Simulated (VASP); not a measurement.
# Si (Fd-3m) in VASP: a series of runs, part 2 of 2

VASP 6.6.1. Earlier steps stand in the parts before.

### 3 Single point, PBE-based global hybrid with 30 % exact exchange

Contents of POSCAR:

```
Si
1.0
    0.0000000000      2.7135600000      2.7135600000
    2.7135600000      0.0000000000      2.7135600000
    2.7135600000      2.7135600000      0.0000000000
Si
2
Direct
    0.7500000000      0.7500000000      0.7500000000
    0.5000000000      0.5000000000      0.5000000000
```

Contents of INCAR.step1:

```
SYSTEM = Si
ALGO     = Normal         ! electronic algorithm
EDIFF    = 1E-5           ! SCF threshold, eV
ENCUT    = 400            ! plane-wave cutoff, eV
GGA      = PE             ! functional
GGA_COMPAT= .FALSE.      
ISIF     = 2              ! what is computed and relaxed
ISMEAR   = 0              ! smearing method
LASPH    = .TRUE.         ! aspherical terms in the spheres
LCHARG   = .FALSE.        ! write CHGCAR
LREAL    = .FALSE.        ! projectors in reciprocal space
LWAVE    = .TRUE.         ! write WAVECAR
NBANDS   = 11             ! bands
NELM     = 120            ! most SCF steps
PREC     = Accurate       ! precision mode
SIGMA    = 0.01           ! smearing width, eV
```

Contents of INCAR.step2:

```
SYSTEM = Si
AEXX     = 0.3            ! exact-exchange fraction
ALGO     = Normal         ! electronic algorithm
EDIFF    = 1E-6           ! SCF threshold, eV
ENCUT    = 400            ! plane-wave cutoff, eV
GGA      = PE             ! functional
GGA_COMPAT= .FALSE.      
ISIF     = 2              ! what is computed and relaxed
ISMEAR   = 0              ! smearing method
ISTART   = 1            
LASPH    = .TRUE.         ! aspherical terms in the spheres
LCHARG   = .FALSE.        ! write CHGCAR
LHFCALC  = .TRUE.         ! exact exchange
LREAL    = .FALSE.        ! projectors in reciprocal space
LWAVE    = .FALSE.        ! write WAVECAR
NBANDS   = 11             ! bands
NELM     = 120            ! most SCF steps
PREC     = Accurate       ! precision mode
PRECFOCK = Normal       
SIGMA    = 0.01           ! smearing width, eV
```

Contents of KPOINTS:

```
k-points
0
G
  4 4 4
  0 0 0
```

Potentials or basis: VASP PAW PBE potentials, release 64 (Si).

On the command line:

```sh
> cat potpaw_PBE.64/Si/POTCAR > POTCAR
> cp INCAR.step1 INCAR
> mpirun -np 1 vasp_std > vasp.out
> cp INCAR.step2 INCAR
> mpirun -np 1 vasp_std > vasp.out
```

OUTCAR:

```text
SYSTEM = Si
   AEXX = 0.3
   EDIFF = 1E-6
   ENCUT = 400
   GGA = PE
   ISIF = 2
   ISMEAR = 0
   ISTART = 1
   LASPH = .TRUE.
   LHFCALC = .TRUE.
   LREAL = .FALSE.
   NELM = 120
   PREC = Accurate
   PRECFOCK = Normal

 ion  position               nearest neighbor table
   1  0.750  0.750  0.750-   2 2.35   2 2.35   2 2.35   2 2.35
   2  0.500  0.500  0.500-   1 2.35   1 2.35   1 2.35   1 2.35

  LATTYP: Found a face centered cubic cell.
 ALAT       =     5.4271200000

  Lattice vectors:

 A1 = (   0.0000000000,   2.7135600000,   2.7135600000)
 A2 = (   2.7135600000,   0.0000000000,   2.7135600000)
 A3 = (   2.7135600000,   2.7135600000,   0.0000000000)

Analysis of symmetry for initial positions (statically):
=====================================================================
 Subroutine PRICEL returns:
 Original cell was already a primitive cell.

 Routine SETGRP: Setting up the symmetry group for a
 face centered cubic supercell.

 Subroutine GETGRP returns: Found 48 space group operations
 (whereof 24 operations were pure point group operations)
 out of a pool of 48 trial point group operations.

The static configuration has the point symmetry T_d .
 The point group associated with its full space group is O_h .

Analysis of symmetry for dynamics (positions and initial velocities):
=====================================================================
 Subroutine PRICEL returns:
 Original cell was already a primitive cell.

 Routine SETGRP: Setting up the symmetry group for a
 face centered cubic supercell.

 Subroutine GETGRP returns: Found 48 space group operations
 (whereof 24 operations were pure point group operations)
 out of a pool of 48 trial point group operations.

The dynamic configuration has the point symmetry T_d .
 The point group associated with its full space group is O_h .

 Subroutine INISYM returns: Found 48 space group operations
 (whereof 24 operations are pure point group operations),
 and found     1 'primitive' translations

----------------------------------------------------------------------------------------

                                     Primitive cell

  volume of cell :      39.9621

  direct lattice vectors                    reciprocal lattice vectors
     0.000000000  2.713560000  2.713560000    -0.184259792  0.184259792  0.184259792
     2.713560000  0.000000000  2.713560000     0.184259792 -0.184259792  0.184259792
     2.713560000  2.713560000  0.000000000     0.184259792  0.184259792 -0.184259792

  length of vectors
     3.837553354  3.837553354  3.837553354     0.319147321  0.319147321  0.319147321

  position of ions in fractional coordinates (direct lattice)
     0.750000000  0.750000000  0.750000000
     0.500000000  0.500000000  0.500000000

  ion indices of the primitive-cell ions
   primitive index   ion index
                 1           1
                 2           2

----------------------------------------------------------------------------------------

 KPOINTS: k-points

Automatic generation of k-mesh.
 Grid dimensions read from file:
 generate k-points for:    4    4    4

 Generating k-lattice:

[... 31 lines left out ...]
   ions per type =               2
   NGX,Y,Z   is equivalent  to a cutoff of  12.13, 12.13, 12.13 a.u.
   NGXF,Y,Z  is equivalent  to a cutoff of  24.26, 24.26, 24.26 a.u.
 SYSTEM =  Si
   PREC   = accura    normal or accurate (medium, high low for compatibility)
   ISTART =      1    job   : 0-new  1-cont  2-samecut
   ICHARG =      0    charge: 1-file 2-atom 10-const
   ISPIN  =      1    spin polarized calculation?
   LNONCOLLINEAR =      F non collinear calculations
   LSORBIT =      F    spin-orbit coupling
   LASPH  =      T    aspherical Exc in radial PAW
   ENCUT  =  400.0 eV  29.40 Ry    5.42 a.u.   6.26  6.26  6.26*2*pi/ulx,y,z
   NELM   =    120;   NELMIN=  2; NELMDL=  0     # of ELM steps
   EDIFF  = 0.1E-05   stopping-criterion for ELM
   LREAL  =      F    real-space projection
   EDIFFG = 0.1E-04   stopping-criterion for IOM
   NSW    =      0    number of steps for IOM
   IBRION =     -1    ionic relax: 0-MD 1-quasi-New 2-CG
   NFREE  =      0    steps in history (QN), initial steepest desc. (CG)
   ISIF   =      2    stress and relaxation
   ISYM   =      3    0-nonsym 1-usesym 2-fastsym
   POTIM  = 0.5000    time-step for ionic-motion
   TEBEG  =    0.0;   TEEND  =   0.0 temperature during run
   PSTRESS=    0.0 pullay stress
   NELECT =       8.0000    total number of electrons
   NUPDOWN=      -1.0000    fix difference up-down
   EMIN   =  10.00;   EMAX   =-10.00  energy-range for DOS
   EFERMI =   0.00;   METHOD = LEGACY
   ISMEAR =     0;   SIGMA  =   0.01  broadening in eV -4-tet -1-fermi 0-gaus
   EFERMI_NEDOS =   21; number of points for ismear=-14 and -15
   IALGO  =     38    algorithm
   IMIX   =      1    mixing-type and parameters
     AMIX     =   0.40;   BMIX     =  1.00
     AMIX_MAG =   1.60;   BMIX_MAG =  1.00
  volume/ion in A,a.u.               =      19.98       134.84
  Fermi-wavevector in a.u.,A,eV,Ry     =   0.957684  1.809760 12.478691  0.917158
  Thomas-Fermi vector in A             =   2.086724
   LORBIT       =      0    0 simple, 1 ext, 2 COOP (PROOUT), +10 PAW based schemes
   GGA     = PE    functional components
   LHFCALC =     T    Hartree Fock is set to
   PRECFOCK=normal    Normal, Fast or Accurate (Low or Medium for compatibility)
   ENCUT4O =  -1.0   cutoff for four orbital integrals eV
   NKREDX  =     1    reduce k-point grid by
   NKREDY  =     1    reduce k-point grid by
   NKREDZ  =     1    reduce k-point grid by
   AEXX    =    0.3000 exact exchange contribution
   HFSCREEN=    0.0000 screening length (either q_TF or 0.3 A-1)
   HFSCREENC=   0.0000 screening length for correlation (either q_TF or 0.3 A-1)
   ENCUTFOCK=  -1.0 apply spherical cutoff to Coloumb kernel
   IVDW    =     0    specifies the selected vdW correction
   LEPSILON=     F    determine dielectric tensor
   LRPA    =     F    only Hartree local field effects (RPA)
 non-spin polarized calculation
 Gauss-broadening in eV      SIGMA  =   0.01
  energy-cutoff  :      400.00
  volume of cell :       39.96
 maximum number of plane-waves:       740
 NGX is ok and might be reduce to    28

 number of electron       8.0000001 magnetization

 Free energy of the ion-electron system (eV)
  ---------------------------------------------------
  ext. energy  EPLUGINS =         0.00000000
  ---------------------------------------------------
  free energy    TOTEN  =       -14.01639683 eV

  energy without entropy =      -14.01639683  energy(sigma->0) =      -14.01639683

 E-fermi :   5.0562     XC(G=0):  -7.0561

 val. band max:        4.9568476438   @ k =   0.0000   0.0000   0.0000
 cond. band min:       7.2960724434   @ k =   0.5000   0.5000   0.0000
 fundamental gap:      2.3392247997
 Fermi energy:         5.0562113740

 k-point     1 :       0.0000    0.0000    0.0000
  band No.  band energies     occupation
      1      -8.6454      2.00000
      2       4.9568      2.00000
      3       4.9568      2.00000
      4       4.9568      2.00000
      5       9.3728      0.00000
      6       9.3728      0.00000
      7       9.3728      0.00000
      8      10.4760      0.00000
      9      14.8680      0.00000
     10      14.9119      0.00000
     11      14.9119      0.00000
[... 85 lines left out ...]
 k-point     8 :      -0.2500    0.5000    0.2500
  band No.  band energies     occupation
      1      -3.7251      2.00000
      2      -3.7251      2.00000
      3       0.6820      2.00000
      4       0.6820      2.00000
      5      11.0917      0.00000
      6      11.0917      0.00000
      7      12.0885      0.00000
      8      12.0885      0.00000
      9      18.1159      0.00000
     10      18.1159      0.00000
     11      20.6368      0.00000

------------------------ aborting loop because EDIFF is reached ----------------------------------------

  FORCE on cell =-STRESS in cart. coord.  units (eV):
  Direction    XX          YY          ZZ          XY          YZ          ZX
  --------------------------------------------------------------------------------------
  -------------------------------------------------------------------------------------
  Total        0.0821967      0.0821967      0.0821967      0.0000000      0.0000000      0.0000000
  in kB        3.2954649      3.2954649      3.2954649      0.0000000      0.0000000      0.0000000
  external PRESSURE =       3.2954649 kB  Pullay stress =       0.0000000 kB

 VOLUME and BASIS-vectors are now :
 -----------------------------------------------------------------------------
  energy-cutoff  :      400.00
  volume of cell :       39.96
      direct lattice vectors                 reciprocal lattice vectors
     0.000000000  2.713560000  2.713560000    -0.184259792  0.184259792  0.184259792
     2.713560000  0.000000000  2.713560000     0.184259792 -0.184259792  0.184259792
     2.713560000  2.713560000  0.000000000     0.184259792  0.184259792 -0.184259792

 POSITION                                       TOTAL-FORCE (eV/Angst)
 -----------------------------------------------------------------------------------
      4.07034      4.07034      4.07034         0.000000      0.000000      0.000000
      2.71356      2.71356      2.71356        -0.000000     -0.000000     -0.000000
 -----------------------------------------------------------------------------------
    total drift:                                0.000000      0.000000      0.000000

  FREE ENERGIE OF THE ION-ELECTRON SYSTEM (eV)
  ---------------------------------------------------
  free  energy   TOTEN  =       -14.0163968253 eV

  energy  without entropy=      -14.0163968253  energy(sigma->0) =      -14.01639683
```

It took 2.1 min on 1 thread of Intel Xeon 8481C, shared host; peak memory 0.15 GiB.

What came out:

```
Free energy            : -14.0164 eV
Pressure               : 0.3 GPa
Band gap on the k mesh : 2.34 eV (least direct gap 4.42 eV)
```

Caveat: the k points lie up to 0.50 Å⁻¹ apart; the PAW data sets were made with another functional, which shifts forces and pressure a little.
